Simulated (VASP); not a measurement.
A run of VASP 6.6.1 is set up as follows.

INCAR

```
ALGO = Normal
EDIFF = 1E-6
ENCUT = 600
GGA_COMPAT = F
ISIF = 2
ISMEAR = 0
LASPH = T
LCHARG = T
LELF = T
LREAL = F
LVHAR = T
LWAVE = F
NBANDS = 33
NELM = 120
PREC = Accurate
SIGMA = 0.02
```

The input KPOINTS:

```
k-points
0
Gamma
  8 8 8
```

The input POSCAR:

```
ZrO2
1.0
   -1.9443544036      1.9443544036      4.8534831653
    1.9443544036     -1.9443544036      4.8534831653
    1.9443544036      1.9443544036     -4.8534831653
Zr O
2 4
Direct
    0.0000000000      0.0000000000      0.0000000000
    0.7500000000      0.2500000000      0.5000000000
    0.7885924697      0.7885924697      0.0000000000
    0.2114075303      0.2114075303      0.0000000000
    0.9614075303      0.4614075303      0.5000000000
    0.5385924697      0.0385924697      0.5000000000
```

Potentials or basis: VASP PAW LDA potentials, release 64 (Zr_sv, O).

Launch:

```console
$ cat potpaw_LDA.64/Zr_sv/POTCAR potpaw_LDA.64/O/POTCAR > POTCAR
$ mpirun -np 1 vasp_std > vasp.out
```

Problem. Estimate the pressure.

Solution. 30.3 GPa.

Problem. What does it give for the band gap on the k mesh?

Solution. 3.76 eV (least direct gap 3.93 eV).

Problem. Estimate the largest force.

Solution. 0.025 eV/Å.

Forces in eV/Å, atoms in the order of the input:
```
Zr   0.000  0.000  0.000
Zr   0.000  0.000  0.000
O    0.000  0.000 -0.025
O    0.000  0.000  0.025
O    0.000  0.000  0.025
O    0.000  0.000 -0.025
```

Caveat: the cell stands under pressure. A k mesh can miss the band edges.

The LDA single point behind this (6 atoms in its input) took 8 min on one MPI rank of Intel Xeon 8259CL. The host was shared with other jobs.
